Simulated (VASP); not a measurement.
# Sc (P6/mmm) in VASP: notebook

Sc is run at these levels: revPBE; tasks: single point.

Everything below comes from runs of VASP 6.6.1. Logs are shortened: lines on timing, memory, paths and dates and some standing lists are left out, and cuts for length are marked.

### Step 1. The cell of the first run

Symmetry: P6/mmm, No. 191, hexagonal system. The conventional cell has a = 4.979 Å, b = 4.979 Å, c = 3.110 Å, α = 90.00°, β = 90.00°, γ = 120.00°. Within 4.1 Å of Sc (site symmetry 6/mmm) lie 14 Sc at 3.11 to 3.27 Å. Within 3.8 Å of Sc (site symmetry -6m2) lie 11 Sc at 2.87 to 3.27 Å.

This isn't the form of Sc at room conditions, which is hcp.

### Step 2. Single point, revPBE (22.25 Å³/atom)

INCAR

```
SYSTEM = Sc
ALGO = Normal ; EDIFF = 1E-7
ENCUT = 520 ; GGA = RE
ISIF = 2 ; ISMEAR = -1
LASPH = .True. ; LCHARG = .False.
LREAL = .False. ; LWAVE = .False.
NBANDS = 24 ; NELM = 100
PREC = Accurate ; SIGMA = 0.1
```

KPOINTS

```
k-points
0
Gamma
  8 8 11
  0 0 0
```

POSCAR

```
Sc
1.0
    4.9786569770      0.0000000000      0.0000000000
   -2.4893284885      4.3116434188      0.0000000000
    0.0000000000      0.0000000000      3.1100827705
Sc
3
Direct
    0.0000000000      0.0000000000      0.0000000000
    0.3333333333      0.6666666667      0.5000000000
    0.6666666667      0.3333333333      0.5000000000
```

Potentials or basis: VASP PAW PBE potentials, release 64 (Sc_sv).

Started as:

```bash
cat potpaw_PBE.64/Sc_sv/POTCAR > POTCAR
mpirun -np 1 vasp_std > vasp.out
```

OUTCAR:

```text
SYSTEM = Sc
   EDIFF = 1E-7
   ENCUT = 520
   GGA = RE
   ISIF = 2
   ISMEAR = -1
   LASPH = .True.
   LREAL = .False.
   NELM = 100
   PREC = Accurate

 ion  position               nearest neighbor table
   1  0.000  0.000  0.000-   2 3.27   3 3.27   2 3.27   3 3.27   2 3.27   2 3.27   3 3.27   3 3.27
                             3 3.27   3 3.27   2 3.27   2 3.27
   2  0.333  0.667  0.500-   3 2.87   3 2.87   3 2.87   1 3.27   1 3.27   1 3.27   1 3.27   1 3.27
                             1 3.27
   3  0.667  0.333  0.500-   2 2.87   2 2.87   2 2.87   1 3.27   1 3.27   1 3.27   1 3.27   1 3.27
                             1 3.27

  LATTYP: Found a hexagonal cell.
 ALAT       =     4.9786569770
 C/A-ratio  =     0.6246830792

  Lattice vectors:

 A1 = (   4.9786569770,   0.0000000000,   0.0000000000)
 A2 = (  -2.4893284885,   4.3116434188,   0.0000000000)
 A3 = (   0.0000000000,   0.0000000000,   3.1100827705)

Analysis of symmetry for initial positions (statically):
=====================================================================
 Subroutine PRICEL returns:
 Original cell was already a primitive cell.

 Routine SETGRP: Setting up the symmetry group for a
 hexagonal supercell.

 Subroutine GETGRP returns: Found 24 space group operations
 (whereof 24 operations were pure point group operations)
 out of a pool of 24 trial point group operations.

The static configuration has the point symmetry D_6h.

Analysis of symmetry for dynamics (positions and initial velocities):
=====================================================================
 Subroutine PRICEL returns:
 Original cell was already a primitive cell.

 Routine SETGRP: Setting up the symmetry group for a
 hexagonal supercell.

 Subroutine GETGRP returns: Found 24 space group operations
 (whereof 24 operations were pure point group operations)
 out of a pool of 24 trial point group operations.

The dynamic configuration has the point symmetry D_6h.

 Subroutine INISYM returns: Found 24 space group operations
 (whereof 24 operations are pure point group operations),
 and found     1 'primitive' translations

----------------------------------------------------------------------------------------

                                     Primitive cell

  volume of cell :      66.7616

  direct lattice vectors                    reciprocal lattice vectors
     4.978656977  0.000000000  0.000000000     0.200857381  0.115965063  0.000000000
    -2.489328488  4.311643419  0.000000000     0.000000000  0.231930126  0.000000000
[... 80 lines left out ...]
   ICHARG =      2    charge: 1-file 2-atom 10-const
   ISPIN  =      1    spin polarized calculation?
   LNONCOLLINEAR =      F non collinear calculations
   LSORBIT =      F    spin-orbit coupling
   LASPH  =      T    aspherical Exc in radial PAW
   ENCUT  =  520.0 eV  38.22 Ry    6.18 a.u.   9.26  9.26  5.78*2*pi/ulx,y,z
   NELM   =    100;   NELMIN=  2; NELMDL= -5     # of ELM steps
   EDIFF  = 0.1E-06   stopping-criterion for ELM
   LREAL  =      F    real-space projection
   EDIFFG = 0.1E-05   stopping-criterion for IOM
   NSW    =      0    number of steps for IOM
   IBRION =     -1    ionic relax: 0-MD 1-quasi-New 2-CG
   NFREE  =      0    steps in history (QN), initial steepest desc. (CG)
   ISIF   =      2    stress and relaxation
   ISYM   =      2    0-nonsym 1-usesym 2-fastsym
   POTIM  = 0.5000    time-step for ionic-motion
   TEBEG  =    0.0;   TEEND  =   0.0 temperature during run
   PSTRESS=    0.0 pullay stress
   NELECT =      33.0000    total number of electrons
   NUPDOWN=      -1.0000    fix difference up-down
   EMIN   =  10.00;   EMAX   =-10.00  energy-range for DOS
   EFERMI =   0.00;   METHOD = LEGACY
   ISMEAR =    -1;   SIGMA  =   0.10  broadening in eV -4-tet -1-fermi 0-gaus
   EFERMI_NEDOS =   21; number of points for ismear=-14 and -15
   IALGO  =     38    algorithm
   IMIX   =      4    mixing-type and parameters
     AMIX     =   0.40;   BMIX     =  1.00
     AMIX_MAG =   1.60;   BMIX_MAG =  1.00
  volume/ion in A,a.u.               =      22.25       150.18
  Fermi-wavevector in a.u.,A,eV,Ry     =   1.294406  2.446072 22.796379  1.675487
  Thomas-Fermi vector in A             =   2.425991
   LORBIT       =      0    0 simple, 1 ext, 2 COOP (PROOUT), +10 PAW based schemes
   GGA     = RE    functional components
   LHFCALC =     F    Hartree Fock is set to
   AEXX    =    0.0000 exact exchange contribution
   IVDW    =     0    specifies the selected vdW correction
   LEPSILON=     F    determine dielectric tensor
   LRPA    =     F    only Hartree local field effects (RPA)
 non-spin polarized calculation
  energy-cutoff  :      520.00
  volume of cell :       66.76
 maximum number of plane-waves:      1836
 NGX is ok and might be reduce to    40

 number of electron      32.9999995 magnetization

 Free energy of the ion-electron system (eV)
  ---------------------------------------------------
  ext. energy  EPLUGINS =         0.00000000
  ---------------------------------------------------
  free energy    TOTEN  =       -17.70396514 eV

  energy without entropy =      -17.52486723  energy(sigma->0) =      -17.61441619

 E-fermi :   4.3290     XC(G=0): -10.2002

 val. band max:        4.3213831810   @ k =   0.5000  -0.0000   0.3636
 cond. band min:       4.3490333629   @ k =   0.2500  -0.0000   0.0909
 fundamental gap:      0.0276501819
 Fermi energy:         4.3289930451

 k-point     1 :       0.0000    0.0000    0.0000
  band No.  band energies     occupation
      1     -44.9269      2.00000
      2     -44.8105      2.00000
      3     -44.7786      2.00000
      4     -23.6950      2.00000
      5     -23.6950      2.00000
      6     -23.5216      2.00000
[... 637 lines left out ...]
     23       6.8135      0.00000
     24       7.3200      0.00000

 [... further k-points ...]
[... 5 lines left out ...]
  --------------------------------------------------------------------------------------
  -------------------------------------------------------------------------------------
  Total        3.2493176      3.2493176      3.3564450      0.0000000     -0.0000000      0.0000000
  in kB       77.9786576     77.9786576     80.5495520      0.0000000     -0.0000000      0.0000000
  external PRESSURE =      78.8356224 kB  Pullay stress =       0.0000000 kB

 VOLUME and BASIS-vectors are now :
 -----------------------------------------------------------------------------
  energy-cutoff  :      520.00
  volume of cell :       66.76
      direct lattice vectors                 reciprocal lattice vectors
     4.978656977  0.000000000  0.000000000     0.200857381  0.115965063  0.000000000
    -2.489328488  4.311643419  0.000000000     0.000000000  0.231930126  0.000000000
     0.000000000  0.000000000  3.110082771     0.000000000  0.000000000  0.321534851

 POSITION                                       TOTAL-FORCE (eV/Angst)
 -----------------------------------------------------------------------------------
      0.00000      0.00000      0.00000         0.000000      0.000000      0.000000
     -0.00000      2.87443      1.55504        -0.000000      0.000000     -0.000000
      2.48933      1.43721      1.55504         0.000000      0.000000      0.000000
 -----------------------------------------------------------------------------------
    total drift:                               -0.000000      0.000000      0.000000

  FREE ENERGIE OF THE ION-ELECTRON SYSTEM (eV)
  ---------------------------------------------------
  free  energy   TOTEN  =       -17.7039651425 eV

  energy  without entropy=      -17.5248672298  energy(sigma->0) =      -17.61441619
```

stdout:

```text
POSCAR found type information on POSCAR Sc
 POSCAR found :  1 types and       3 ions
 scaLAPACK will be used
 -----------------------------------------------------------------------------
|                                                                             |
|                                                                             |
|     You enforced a specific xc type in the INCAR file but a different       |
|     I HOPE YOU KNOW WHAT YOU ARE DOING!                                     |
|                                                                             |
 -----------------------------------------------------------------------------

 LDA part: xc-table for (Slater+PW92), standard interpolation
 POSCAR, INCAR and KPOINTS ok, starting setup
 FFT: planning ... GRIDC
 FFT: planning ... GRID_SOFT
 FFT: planning ... GRID
 WAVECAR not read
 entering main loop
```

It took 93 s on 1 thread of Intel Xeon Platinum 8259CL at 2.50GHz (Skylake/Cascade Lake), shared host; peak memory 0.22 GiB.

Results:

```yaml
Free_energy: -17.7040 eV
Pressure: 7.9 GPa
Band_gap_on_the_k_mesh: zero (an odd number of electrons rules out a gap without spin polarisation)
```

Caveat: the cell stands under pressure; the PAW data sets were made with another functional, which shifts forces and pressure a little.

### Step 3. Single point, revPBE (23.27 Å³/atom)

This run uses another cell than the first one, of 23.27 Å³/atom.

INCAR

```
SYSTEM = Sc
PREC = Accurate
ENCUT = 520
EDIFF = 1E-6
ISMEAR = -1
SIGMA = 0.1
LREAL = .FALSE.
LASPH = .TRUE.
NELM = 100
ALGO = Normal
ISIF = 2
LWAVE = .FALSE.
LCHARG = .FALSE.
GGA = RE
NBANDS = 24
```

KPOINTS

```
Automatic mesh
0
G
  8 8 11
  0 0 0
```

POSCAR

```
Sc
1.0
    5.0529762470      0.0000000000      0.0000000000
   -2.5264881235      4.3760057946      0.0000000000
    0.0000000000      0.0000000000      3.1565087609
Sc
3
Direct
    0.0000000000      0.0000000000      0.0000000000
    0.3333333333      0.6666666667      0.5000000000
    0.6666666667      0.3333333333      0.5000000000
```

Potentials or basis: VASP PAW PBE potentials, release 64 (Sc_sv).

Started as:

```bash
cat potpaw_PBE.64/Sc_sv/POTCAR > POTCAR
mpirun -np 1 vasp_std > vasp.out
```

It took 94 s on 1 thread of Intel Xeon Platinum 8259CL at 2.50GHz (Skylake/Cascade Lake), shared host; peak memory 0.23 GiB.

It converged, with:

```yaml
Free_energy: -17.8248 eV
Pressure: 4.8 GPa
Band_gap_on_the_k_mesh: zero (an odd number of electrons rules out a gap without spin polarisation)
```

Stress tensor (GPa, compression positive):
```
4.72 0.00 0.00
0.00 4.72 0.00
0.00 0.00 4.92
```

Levels at points of the mesh, in eV from the Fermi level:
```tsv
k point	band 13	band 14	band 15	band 16	band 17	band 18	band 19	band 20
(0.00, 0.00, 0.00)	-5.17	-0.82	-0.04	-0.04	-0.01	-0.01	0.75	1.68
(0.50, 0.00, 0.00)	-3.10	-3.03	-1.64	0.48	0.63	0.67	0.82	1.03
```

Caveat: the cell stands under pressure; the PAW data sets were made with another functional, which shifts forces and pressure a little.

### Step 4. Single point, revPBE (24.28 Å³/atom)

This run uses another cell than the first one, of 24.28 Å³/atom.

INCAR

```
SYSTEM = Sc
PREC     = Accurate       ! precision mode
ENCUT    = 520            ! plane-wave cutoff, eV
EDIFF    = 1E-7           ! SCF threshold, eV
ISMEAR   = -1             ! smearing method
SIGMA    = 0.1            ! smearing width, eV
LREAL    = .FALSE.        ! projectors in reciprocal space
LASPH    = .TRUE.         ! aspherical terms in the spheres
NELM     = 100            ! most SCF steps
ALGO     = Normal         ! electronic algorithm
ISIF     = 2              ! what is computed and relaxed
LWAVE    = .FALSE.        ! write WAVECAR
LCHARG   = .TRUE.         ! write CHGCAR
GGA      = RE             ! functional
LELF     = .TRUE.         ! ELF
LVHAR    = .TRUE.       
NBANDS   = 24             ! bands
```

KPOINTS

```
regular mesh
0
G
  8 8 11
  0 0 0
```

POSCAR

```
Sc
1.0
    5.1251713759      0.0000000000      0.0000000000
   -2.5625856879      4.4385286103      0.0000000000
    0.0000000000      0.0000000000      3.2016078363
Sc
3
Direct
    0.0000000000      0.0000000000      0.0000000000
    0.3333333333      0.6666666667      0.5000000000
    0.6666666667      0.3333333333      0.5000000000
```

Potentials or basis: VASP PAW PBE potentials, release 64 (Sc_sv).

Started as:

```bash
cat potpaw_PBE.64/Sc_sv/POTCAR > POTCAR
mpirun -np 1 vasp_std > vasp.out
```

OUTCAR:

```text
SYSTEM = Sc
   PREC = Accurate
   ENCUT = 520
   EDIFF = 1E-7
   ISMEAR = -1
   LREAL = .FALSE.
   LASPH = .TRUE.
   NELM = 100
   ISIF = 2
   GGA = RE

 ion  position               nearest neighbor table
   1  0.000  0.000  0.000-   2 3.36   3 3.36   2 3.36   3 3.36   2 3.36   2 3.36   3 3.36   3 3.36
                             3 3.36   3 3.36   2 3.36   2 3.36
   2  0.333  0.667  0.500-   3 2.96   3 2.96   3 2.96   1 3.36   1 3.36   1 3.36   1 3.36   1 3.36
                             1 3.36
   3  0.667  0.333  0.500-   2 2.96   2 2.96   2 2.96   1 3.36   1 3.36   1 3.36   1 3.36   1 3.36
                             1 3.36

  LATTYP: Found a hexagonal cell.
 ALAT       =     5.1251713759
 C/A-ratio  =     0.6246830792

  Lattice vectors:

 A1 = (   5.1251713759,   0.0000000000,   0.0000000000)
 A2 = (  -2.5625856879,   4.4385286103,   0.0000000000)
 A3 = (   0.0000000000,   0.0000000000,   3.2016078363)

Analysis of symmetry for initial positions (statically):
=====================================================================
 Subroutine PRICEL returns:
 Original cell was already a primitive cell.

 Routine SETGRP: Setting up the symmetry group for a
 hexagonal supercell.

[... 163 lines left out ...]
  ---------------------------------------------------
  free energy    TOTEN  =       -17.89173108 eV

  energy without entropy =      -17.70001061  energy(sigma->0) =      -17.79587084

 E-fermi :   3.8107     XC(G=0):  -9.8441

 val. band max:        3.7975287481   @ k =   0.2500   0.0000   0.0000
 cond. band min:       3.8126502399   @ k =   0.2500   0.2500   0.3636
 fundamental gap:      0.0151214917
 Fermi energy:         3.8107003124

 k-point     1 :       0.0000    0.0000    0.0000
  band No.  band energies     occupation
      1     -45.6741      2.00000
      2     -45.6094      2.00000
      3     -45.5639      2.00000
      4     -24.3833      2.00000
      5     -24.3833      2.00000
      6     -24.2678      2.00000
[... 637 lines left out ...]
     23       6.0917      0.00000
     24       6.5448      0.00000

 [... further k-points ...]
[... 5 lines left out ...]
  --------------------------------------------------------------------------------------
  -------------------------------------------------------------------------------------
  Total        0.9800376      0.9800376      1.0258967      0.0000000     -0.0000000     -0.0000000
  in kB       21.5594551     21.5594551     22.5682899      0.0000000     -0.0000000     -0.0000000
  external PRESSURE =      21.8957333 kB  Pullay stress =       0.0000000 kB

 VOLUME and BASIS-vectors are now :
 -----------------------------------------------------------------------------
  energy-cutoff  :      520.00
  volume of cell :       72.83
      direct lattice vectors                 reciprocal lattice vectors
     5.125171376  0.000000000  0.000000000     0.195115427  0.112649944  0.000000000
    -2.562585688  4.438528610  0.000000000     0.000000000  0.225299888  0.000000000
     0.000000000  0.000000000  3.201607836     0.000000000  0.000000000  0.312343064

 POSITION                                       TOTAL-FORCE (eV/Angst)
 -----------------------------------------------------------------------------------
      0.00000      0.00000      0.00000        -0.000000      0.000000      0.000000
     -0.00000      2.95902      1.60080        -0.000000     -0.000000      0.000000
      2.56259      1.47951      1.60080         0.000000      0.000000      0.000000
 -----------------------------------------------------------------------------------
    total drift:                                0.000000      0.000000      0.000000

  FREE ENERGIE OF THE ION-ELECTRON SYSTEM (eV)
  ---------------------------------------------------
  free  energy   TOTEN  =       -17.8917310752 eV

  energy  without entropy=      -17.7000106092  energy(sigma->0) =      -17.79587084
```

OSZICAR:

```text
N       E                     dE             d eps       ncg     rms          rms(c)
DAV:   1     0.548527297144E+03    0.54853E+03   -0.14279E+04  2880   0.143E+03
DAV:   2     0.358952130134E+01   -0.54494E+03   -0.53608E+03  3760   0.642E+02
DAV:   3    -0.193056716980E+02   -0.22895E+02   -0.21979E+02  4648   0.175E+02
DAV:   4    -0.199045799847E+02   -0.59891E+00   -0.58927E+00  4856   0.281E+01
DAV:   5    -0.199171202452E+02   -0.12540E-01   -0.12526E-01  4616   0.460E+00    0.934E+00
DAV:   6    -0.181303969418E+02    0.17867E+01   -0.40731E+00  3992   0.208E+01    0.282E+00
DAV:   7    -0.179102560887E+02    0.22014E+00   -0.10143E+00  4312   0.979E+00    0.114E+00
DAV:   8    -0.178992204350E+02    0.11036E-01   -0.64100E-02  4800   0.315E+00    0.709E-01
DAV:   9    -0.178923280262E+02    0.68924E-02   -0.31902E-02  5152   0.224E+00    0.179E-01
DAV:  10    -0.178917115652E+02    0.61646E-03   -0.47624E-03  4408   0.834E-01    0.324E-02
DAV:  11    -0.178917291965E+02   -0.17631E-04   -0.19740E-04  4976   0.154E-01    0.135E-02
DAV:  12    -0.178917342291E+02   -0.50326E-05   -0.16191E-05  4688   0.526E-02    0.662E-03
DAV:  13    -0.178917310322E+02    0.31969E-05   -0.44368E-06  4464   0.278E-02    0.811E-04
DAV:  14    -0.178917310752E+02   -0.42960E-07   -0.29173E-07  3200   0.833E-03
   1 F= -.17891731E+02 E0= -.17795871E+02  d E =-.191720E+00
```

stdout:

```text
POSCAR found type information on POSCAR Sc
 POSCAR found :  1 types and       3 ions
 scaLAPACK will be used
 -----------------------------------------------------------------------------
|                                                                             |
|                                                                             |
|     You enforced a specific xc type in the INCAR file but a different       |
|     I HOPE YOU KNOW WHAT YOU ARE DOING!                                     |
|                                                                             |
 -----------------------------------------------------------------------------

 LDA part: xc-table for (Slater+PW92), standard interpolation
 POSCAR, INCAR and KPOINTS ok, starting setup
 FFT: planning ... GRIDC
 FFT: planning ... GRID_SOFT
 FFT: planning ... GRID
 WAVECAR not read
 entering main loop
```

Wall time 99 s (1 thread of Intel Xeon Platinum 8259CL at 2.50GHz (Skylake/Cascade Lake), shared host); peak memory 0.23 GiB.

Results:

| Item | Value |
| --- | --- |
| Free energy | -17.8917 eV |
| Pressure | 2.2 GPa |
| Band gap on the k mesh | zero (an odd number of electrons rules out a gap without spin polarisation) |

Stress tensor (GPa, compression positive):
```
2.16 0.00 0.00
0.00 2.16 0.00
0.00 0.00 2.26
```

Caveat: the PAW data sets were made with another functional, which shifts forces and pressure a little.

(Continued in part 2 of 2.)

The gap in the log of VASP goes by the Fermi energy; the results here count the filled bands.